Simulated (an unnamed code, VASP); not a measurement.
# One calculation of Be3H2, two programs

```
CELL_PARAMETERS angstrom
0.00000 3.21023 1.84685
4.13804 0.00000 1.84685
4.13804 3.21023 0.00000
ATOMIC_POSITIONS crystal
Be 0.16288 0.83712 0.16288
Be 0.83712 0.16288 0.83712
Be 0.50000 0.50000 0.50000
H 0.87291 0.12709 0.12709
H 0.12709 0.87291 0.87291
```

Alike in both runs: functional PBE; k mesh 6 × 6 × 6; occupations gaussian, width 0.1 eV; no spin polarisation.

The unnamed code relaxed the structure, and its values are those at the end. VASP's run is a single point on that final structure, the one shown.

|  | VASP | unnamed code |
| --- | --- | --- |
| version | VASP 6.6.1 | unnamed code |
| potentials or method | VASP PAW PBE potentials, release 64 (Be, H) | scalar-relativistic, plane waves, PAW |
| plane-wave cutoff (eV) | 520 | 420 |
| valence electrons in the cell | 8 | 8 |

The unnamed code gave:

- gap on the k mesh at the Fermi level (eV): none
- pressure (GPa): 0.1
- rms of the force components (eV/Å): 0.001

Q: Which values does VASP return?

A: gap on the k mesh at the Fermi level (eV): none; pressure (GPa): 0.1; rms of the force components (eV/Å): 0.008.

A gap of «none» marks a metal or a gap that the smearing closes. With one functional, cell and mesh, what is left measures potentials, basis and numerics.

Time and hardware:

- unnamed code: 22 s of wall time on 1 thread of an Intel Xeon 6975P-C (Granite Rapids), started by `dft run input.yaml --threads 1 --pin off --max-ram 2560MiB --backend cpu --events-out ev --progress --plain --runs-dir out`.

Each time is that of a single run on a shared host, so it is rough. The unnamed code's time covers its whole relaxation, of 30 steps. The unnamed code was a development build. These times show the scale of the cost.
